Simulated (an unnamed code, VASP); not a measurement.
## Ta: VASP beside the unnamed code

The input INCAR:

```
SYSTEM = Ta
PREC = Accurate
ENCUT = 600
EDIFF = 1E-6
ISMEAR = -1
SIGMA = 0.15
LREAL = .False.
LASPH = .True.
NELM = 100
ALGO = Fast
ISIF = 3
LWAVE = .False.
LCHARG = .False.
GGA = PE
IBRION = 2
NSW = 80
EDIFFG = -0.001
```

Contents of KPOINTS:

```
regular mesh
0
Gamma
  20 20 20
  0 0 0
```

POSCAR

```
Ta
1.0
   -1.6593948202      1.6593948202      1.6593948202
    1.6593948202     -1.6593948202      1.6593948202
    1.6593948202      1.6593948202     -1.6593948202
Ta
1
Direct
    0.0000000000      0.0000000000      0.0000000000
```

Input for the unnamed code:

```yaml
crystal:
  lattice:
    - [-1.65939482, 1.65939482, 1.65939482]
    - [1.65939482, -1.65939482, 1.65939482]
    - [1.65939482, 1.65939482, -1.65939482]
  atoms:
    - { symbol: Ta, position: [0.0, 0.0, 0.0] }
basis:
  ecutwfc: 420
kpoints:
  mp_grid: { grid: [20, 20, 20] }
hamiltonian:
  xc: pbe
scf:
  occupations: { method: fermi_dirac, width: 0.15 }
output:
  forces: true
  stress: true
  eigenvalues: true
  write_density: true
  write_potential: true
  elf: true
  volumetric_format: npy
relax:
  adjacent_minimum: "off"
  f_tol: 0.001
  max_steps: 60
  cell: { stress_tol: 0.01 }
```

Alike in both runs: task relaxation of cell and atoms; functional PBE; k mesh 20 × 20 × 20; occupations fermi-dirac, width 0.15 eV; no spin polarisation.

|  | VASP | unnamed code |
| --- | --- | --- |
| version | VASP 6.6.1 | unnamed code |
| potentials or method | VASP PAW PBE potentials, release 64 (Ta_pv) | scalar-relativistic, plane waves, PAW |
| plane-wave cutoff (eV) | 600 | 420 |
| valence electrons in the cell | 11 | 13 |

```csv
,VASP,unnamed code,unnamed code less VASP
"gap on the k mesh at the Fermi level, each at its own relaxed structure (eV)",none,none,-
relaxed volume (Å³/atom),18.34,18.33,-0.012
relaxed length of the cell vector where the two differ most in proportion (Å),2.877,2.877,-0.0006
```

A gap of «none» marks a metal or a gap that the smearing closes. VASP's potentials hold 11 valence electrons a cell and the unnamed code's 13, so a difference there can come from the potentials and not from the codes.

Neither program's run includes spin-orbit coupling.

Cost of the runs:

- unnamed code: 14 s of wall time on 1 thread of an Arm Neoverse V2, started by `dft run input.yaml --threads 1 --pin off --max-ram 3072MiB --backend cpu --events-out ev --progress --plain --runs-dir out`.

Each run was timed once on a shared host, so it is rough. The unnamed code's time covers its whole relaxation, of 4 steps. The unnamed code was a development build. These times show the scale of the cost.
